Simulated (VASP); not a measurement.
# Ru (R-3m) in VASP: single point with r2SCAN

Aim: the single point of Ru with r2SCAN.

Program: VASP 6.6.1. These are calculated values, not measurements. Logs are shortened: lines on timing, memory, paths and dates and some standing lists are left out, and cuts for length are marked.

### Step 1. The cell of the first run

Symmetry: R-3m, No. 166, trigonal system. The conventional cell has a = 6.626 Å, b = 6.626 Å, c = 17.462 Å, α = 90.00°, β = 90.00°, γ = 120.00°. Within 2.9 Å of Ru (site symmetry m) lie 6 Ru at 2.21 to 2.55 Å. Within 3.3 Å of Ru (site symmetry m) lie 7 Ru at 2.49 to 2.55 Å.

### Step 2. Single point, r2SCAN

File POSCAR:

```
Ru
1.0
    3.3132333189      1.9128961486      5.8207818329
   -3.3132333189      1.9128961486      5.8207818329
    0.0000000000     -3.8257922971      5.8207818329
Ru
12
Direct
    0.0180782366      0.6366462150      0.0180782366
    0.0180782366      0.0180782366      0.6366462150
    0.6366462150      0.0180782366      0.0180782366
    0.9819217634      0.3633537850      0.9819217634
    0.3633537850      0.9819217634      0.9819217634
    0.9819217634      0.9819217634      0.3633537850
    0.2332455745      0.6087261173      0.2332455745
    0.2332455745      0.2332455745      0.6087261173
    0.6087261173      0.2332455745      0.2332455745
    0.7667544255      0.3912738827      0.7667544255
    0.3912738827      0.7667544255      0.7667544255
    0.7667544255      0.7667544255      0.3912738827
```

File INCAR.step1:

```
SYSTEM = Ru
  PREC = Accurate
  ENCUT = 520
  ISMEAR = 0
  SIGMA = 0.1
  LREAL = .False.
  LASPH = .True.
  NELM = 60
  NBANDS = 96
  GGA = PE
  ALGO = Normal
  EDIFF = 1E-4
  LWAVE = .True.
  LCHARG = .False.
  KPAR = 4
```

File INCAR.step2:

```
SYSTEM = Ru
  PREC = Accurate
  ENCUT = 520
  EDIFF = 1E-6
  ISMEAR = 0
  SIGMA = 0.1
  LREAL = .False.
  LASPH = .True.
  NELM = 60
  ALGO = Normal
  ISIF = 2
  LWAVE = .False.
  LCHARG = .True.
  METAGGA = R2SCAN
  LMIXTAU = .True.
  LVHAR = .True.
  NBANDS = 96
  ISTART = 1
  KPAR = 4
```

File KPOINTS:

```
regular mesh
0
Gamma
  9 9 9
  0 0 0
```

Potentials or basis: VASP PAW PBE potentials, release 64 (Ru_pv).

The run is started by

```bash
> cat potpaw_PBE.64/Ru_pv/POTCAR > POTCAR
> cp INCAR.step1 INCAR
> mpirun -np 4 vasp_std > vasp.out
> cp INCAR.step2 INCAR
> mpirun -np 4 vasp_std > vasp.out
```

OUTCAR:

```text
SYSTEM = Ru
   PREC = Accurate
   ENCUT = 520
   EDIFF = 1E-6
   ISMEAR = 0
   LREAL = .False.
   LASPH = .True.
   NELM = 60
   ISIF = 2
   METAGGA = R2SCAN
   ISTART = 1

 ion  position               nearest neighbor table
   1  0.018  0.637  0.018-   4 2.21   7 2.52   3 2.53   2 2.53  12 2.55  11 2.55
   2  0.018  0.018  0.637-   6 2.21   8 2.52   1 2.53   3 2.53  10 2.55  11 2.55
   3  0.637  0.018  0.018-   5 2.21   9 2.52   1 2.53   2 2.53  12 2.55  10 2.55
   4  0.982  0.363  0.982-   1 2.21  10 2.52   5 2.53   6 2.53   8 2.55   9 2.55
   5  0.363  0.982  0.982-   3 2.21  11 2.52   4 2.53   6 2.53   8 2.55   7 2.55
   6  0.982  0.982  0.363-   2 2.21  12 2.52   5 2.53   4 2.53   9 2.55   7 2.55
   7  0.233  0.609  0.233-   9 2.49   8 2.49   1 2.52  12 2.54  11 2.54   6 2.55   5 2.55
   8  0.233  0.233  0.609-   7 2.49   9 2.49   2 2.52  10 2.54  11 2.54   4 2.55   5 2.55
   9  0.609  0.233  0.233-   7 2.49   8 2.49   3 2.52  12 2.54  10 2.54   6 2.55   4 2.55
  10  0.767  0.391  0.767-  11 2.49  12 2.49   4 2.52   8 2.54   9 2.54   2 2.55   3 2.55
  11  0.391  0.767  0.767-  10 2.49  12 2.49   5 2.52   8 2.54   7 2.54   2 2.55   1 2.55
  12  0.767  0.767  0.391-  10 2.49  11 2.49   6 2.52   7 2.54   9 2.54   3 2.55   1 2.55

  LATTYP: Found a trigonal (rhomboedric) cell.
 ALAT       =     6.9654998275
 COS(alpha) =     0.5474886630

  Lattice vectors:

 A1 = (   3.3132333189,   1.9128961486,   5.8207818329)
 A2 = (  -3.3132333189,   1.9128961486,   5.8207818329)
 A3 = (   0.0000000000,  -3.8257922971,   5.8207818329)

Analysis of symmetry for initial positions (statically):
=====================================================================
 Subroutine PRICEL returns:
 Original cell was already a primitive cell.

 Routine SETGRP: Setting up the symmetry group for a
 trigonal (rhombohedral) supercell.

 Subroutine GETGRP returns: Found 12 space group operations
 (whereof 12 operations were pure point group operations)
 out of a pool of 12 trial point group operations.

The static configuration has the point symmetry D_3d.

Analysis of symmetry for dynamics (positions and initial velocities):
=====================================================================
 Subroutine PRICEL returns:
 Original cell was already a primitive cell.

 Routine SETGRP: Setting up the symmetry group for a
 trigonal (rhombohedral) supercell.

 Subroutine GETGRP returns: Found 12 space group operations
 (whereof 12 operations were pure point group operations)
 out of a pool of 12 trial point group operations.

The dynamic configuration has the point symmetry D_3d.

 Subroutine INISYM returns: Found 12 space group operations
 (whereof 12 operations are pure point group operations),
 and found     1 'primitive' translations

----------------------------------------------------------------------------------------

                                     Primitive cell

  volume of cell :     221.3482

  direct lattice vectors                    reciprocal lattice vectors
     3.313233319  1.912896149  5.820781833     0.150909988  0.087127922  0.057266076
    -3.313233319  1.912896149  5.820781833    -0.150909988  0.087127922  0.057266076
     0.000000000 -3.825792297  5.820781833     0.000000000 -0.174255844  0.057266076

  length of vectors
     6.965499828  6.965499828  6.965499827     0.183424379  0.183424379  0.183424379

  position of ions in fractional coordinates (direct lattice)
     0.018078237  0.636646215  0.018078237
     0.018078237  0.018078237  0.636646215
     0.636646215  0.018078237  0.018078237
     0.981921763  0.363353785  0.981921763
     0.363353785  0.981921763  0.981921763
     0.981921763  0.981921763  0.363353785
     0.233245575  0.608726117  0.233245575
     0.233245575  0.233245575  0.608726117
     0.608726117  0.233245575  0.233245575
     0.766754425  0.391273883  0.766754425
     0.391273883  0.766754425  0.766754425
     0.766754425  0.766754425  0.391273883

  ion indices of the primitive-cell ions
   primitive index   ion index
                 1           1
                 2           2
                 3           3
                 4           4
                 5           5
                 6           6
                 7           7
                 8           8
                 9           9
                10          10
                11          11
                12          12

----------------------------------------------------------------------------------------

 KPOINTS: regular mesh

Automatic generation of k-mesh.
 Grid dimensions read from file:
 generate k-points for:    9    9    9

 Generating k-lattice:

  Cartesian coordinates                     Fractional coordinates (reciprocal lattice)
     0.016767776  0.009680880  0.006362897     0.111111111  0.000000000  0.000000000
    -0.016767776  0.009680880  0.006362897     0.000000000  0.111111111  0.000000000
     0.000000000 -0.019361760  0.006362897     0.000000000  0.000000000  0.111111111

  Length of vectors
     0.020380487  0.020380487  0.020380487

  Shift w.r.t. Gamma in fractional coordinates (k-lattice)
     0.000000000  0.000000000  0.000000000

 Subroutine IBZKPT returns following result:
 ===========================================

 Found     85 irreducible k-points:

 Following reciprocal coordinates:
            Coordinates               Weight
  0.000000  0.000000  0.000000      1.000000
  0.111111 -0.000000 -0.000000      6.000000
  0.222222  0.000000 -0.000000      6.000000
  0.333333  0.000000 -0.000000      6.000000
  0.444444  0.000000 -0.000000      6.000000
  0.111111  0.111111 -0.000000      6.000000
[... 16 lines left out ...]
 -0.333333  0.333333  0.000000      6.000000
  0.444444  0.444444 -0.000000      6.000000
 [... further k-points ...]
   k-points           NKPTS =     85   k-points in BZ     NKDIM =     85   number of bands    NBANDS=     96
   number of dos      NEDOS =    301   number of ions     NIONS =     12
   total plane-waves  NPLWV = 157464
   dimension x,y,z NGX =    54 NGY =   54 NGZ =   54
   dimension x,y,z NGXF=   108 NGYF=  108 NGZF=  108
   ions per type =              12
   NGX,Y,Z   is equivalent  to a cutoff of  12.89, 12.89, 12.89 a.u.
   NGXF,Y,Z  is equivalent  to a cutoff of  25.78, 25.78, 25.78 a.u.
 SYSTEM =  Ru
   PREC   = accura    normal or accurate (medium, high low for compatibility)
   ISTART =      1    job   : 0-new  1-cont  2-samecut
   ICHARG =      0    charge: 1-file 2-atom 10-const
   ISPIN  =      1    spin polarized calculation?
   LNONCOLLINEAR =      F non collinear calculations
   LSORBIT =      F    spin-orbit coupling
   LASPH  =      T    aspherical Exc in radial PAW
   ENCUT  =  520.0 eV  38.22 Ry    6.18 a.u.  12.95 12.95 12.95*2*pi/ulx,y,z
   NELM   =     60;   NELMIN=  2; NELMDL=  0     # of ELM steps
   EDIFF  = 0.1E-05   stopping-criterion for ELM
   LREAL  =      F    real-space projection
   EDIFFG = 0.1E-04   stopping-criterion for IOM
   NSW    =      0    number of steps for IOM
   IBRION =     -1    ionic relax: 0-MD 1-quasi-New 2-CG
   NFREE  =      0    steps in history (QN), initial steepest desc. (CG)
   ISIF   =      2    stress and relaxation
   ISYM   =      2    0-nonsym 1-usesym 2-fastsym
   POTIM  = 0.5000    time-step for ionic-motion
   TEBEG  =    0.0;   TEEND  =   0.0 temperature during run
   PSTRESS=    0.0 pullay stress
   NELECT =     168.0000    total number of electrons
   NUPDOWN=      -1.0000    fix difference up-down
   EMIN   =  10.00;   EMAX   =-10.00  energy-range for DOS
   EFERMI =   0.00;   METHOD = LEGACY
   ISMEAR =     0;   SIGMA  =   0.10  broadening in eV -4-tet -1-fermi 0-gaus
   EFERMI_NEDOS =   21; number of points for ismear=-14 and -15
   IALGO  =     38    algorithm
   IMIX   =      4    mixing-type and parameters
     AMIX     =   0.40;   BMIX     =  1.00
     AMIX_MAG =   1.60;   BMIX_MAG =  1.00
  volume/ion in A,a.u.               =      18.45       124.48
  Fermi-wavevector in a.u.,A,eV,Ry     =   1.493319  2.821964 30.341015  2.230002
  Thomas-Fermi vector in A             =   2.605735
   LORBIT       =      0    0 simple, 1 ext, 2 COOP (PROOUT), +10 PAW based schemes
   METAGGA = R2SCAN    functional components
   LHFCALC =     F    Hartree Fock is set to
   AEXX    =    0.0000 exact exchange contribution
   IVDW    =     0    specifies the selected vdW correction
   LEPSILON=     F    determine dielectric tensor
   LRPA    =     F    only Hartree local field effects (RPA)
 non-spin polarized calculation
 Gauss-broadening in eV      SIGMA  =   0.10
  energy-cutoff  :      520.00
  volume of cell :      221.35
 maximum number of plane-waves:      6028
 NGX is ok and might be reduce to    54

 number of electron     167.9999986 magnetization

 Free energy of the ion-electron system (eV)
  ---------------------------------------------------
  ext. energy  EPLUGINS =         0.00000000
  ---------------------------------------------------
  free energy    TOTEN  =      -293.70535242 eV

  energy without entropy =     -293.64190912  energy(sigma->0) =     -293.67363077

 E-fermi :   8.1187     XC(G=0): -12.7252

 val. band max:        8.1181058139   @ k =  -0.4444   0.1111   0.1111
 cond. band min:       8.1215013665   @ k =  -0.4444   0.3333   0.1111
 fundamental gap:      0.0033955525
 Fermi energy:         8.1186536891

 k-point     1 :       0.0000    0.0000    0.0000
  band No.  band energies     occupation
      1     -37.4696      2.00000
      2     -37.2383      2.00000
      3     -37.2383      2.00000
      4     -36.7899      2.00000
      5     -36.6478      2.00000
      6     -36.6194      2.00000
[... 88 lines left out ...]
     95       9.9132      0.00000
     96      10.0598      0.00000

 k-point     2 :       0.1111   -0.0000   -0.0000
  band No.  band energies     occupation
      1     -37.4618      2.00000
      2     -37.2431      2.00000
      3     -37.2378      2.00000
      4     -36.7985      2.00000
      5     -36.6669      2.00000
      6     -36.6154      2.00000
[... 2266 lines left out ...]
     95       9.5687      0.00000
     96       9.6260      0.00000

 [... further k-points ...]

------------------------ aborting loop because EDIFF is reached ----------------------------------------

  FORCE on cell =-STRESS in cart. coord.  units (eV):
  Direction    XX          YY          ZZ          XY          YZ          ZX
  --------------------------------------------------------------------------------------
  -------------------------------------------------------------------------------------
  Total        1.1701561      1.1701561      1.9392144      0.0000000      0.0000000      0.0000000
  in kB        8.4699022      8.4699022     14.0365513      0.0000000      0.0000000      0.0000000
  external PRESSURE =      10.3254519 kB  Pullay stress =       0.0000000 kB

 VOLUME and BASIS-vectors are now :
 -----------------------------------------------------------------------------
  energy-cutoff  :      520.00
  volume of cell :      221.35
      direct lattice vectors                 reciprocal lattice vectors
     3.313233319  1.912896149  5.820781833     0.150909988  0.087127922  0.057266076
    -3.313233319  1.912896149  5.820781833    -0.150909988  0.087127922  0.057266076
     0.000000000 -3.825792297  5.820781833     0.000000000 -0.174255844  0.057266076

 POSITION                                       TOTAL-FORCE (eV/Angst)
 -----------------------------------------------------------------------------------
     -2.04946      1.18326      3.91624        -0.048308      0.027891      0.144106
      0.00000     -2.36651      3.91624         0.000000     -0.055781      0.144106
      2.04946      1.18326      3.91624         0.048308      0.027891      0.144106
      2.04946     -1.18326     13.54611         0.048308     -0.027891     -0.144106
     -2.04946     -1.18326     13.54611        -0.048308     -0.027891     -0.144106
      0.00000      2.36651     13.54611         0.000000      0.055781     -0.144106
     -1.24405      0.71826      6.25861         0.015811     -0.009129      0.025170
      0.00000     -1.43651      6.25861         0.000000      0.018257      0.025170
      1.24405      0.71826      6.25861        -0.015811     -0.009129      0.025170
      1.24405     -0.71826     11.20374        -0.015811      0.009129     -0.025170
     -1.24405     -0.71826     11.20374         0.015811      0.009129     -0.025170
      0.00000      1.43651     11.20374         0.000000     -0.018257     -0.025170
 -----------------------------------------------------------------------------------
    total drift:                                0.000000      0.000000     -0.000000

  FREE ENERGIE OF THE ION-ELECTRON SYSTEM (eV)
  ---------------------------------------------------
  free  energy   TOTEN  =      -293.7053524234 eV

  energy  without entropy=     -293.6419091187  energy(sigma->0) =     -293.67363077
```

It took 23 min on 4 MPI ranks of Intel Xeon 6975P-C (Granite Rapids), shared host; peak memory 1.2 GiB.

Results:

```yaml
Free_energy: -293.7054 eV
Pressure: 1.0 GPa
Largest_force: 0.155 eV/Å
Band_gap_on_the_k_mesh: zero (bands 84 and 85 overlap by 0.38 eV)
```

Forces in eV/Å, atoms in the order of the input:
```
Ru  -0.048  0.028  0.144
Ru   0.000 -0.056  0.144
Ru   0.048  0.028  0.144
Ru   0.048 -0.028 -0.144
Ru  -0.048 -0.028 -0.144
Ru   0.000  0.056 -0.144
Ru   0.016 -0.009  0.025
Ru   0.000  0.018  0.025
Ru  -0.016 -0.009  0.025
Ru  -0.016  0.009 -0.025
Ru   0.016  0.009 -0.025
Ru   0.000 -0.018 -0.025
```

Levels at points of the mesh, in eV from the Fermi level:
```
           k point  band 80  band 81  band 82  band 83  band 84  band 85  band 86  band 87  band 88  band 89
(0.00, 0.00, 0.00)    -0.75    -0.44    -0.44    -0.10     0.04     0.04     0.48     0.48     1.05     1.16
```

Caveat: the PAW data sets were made with another functional, which shifts forces and pressure a little.
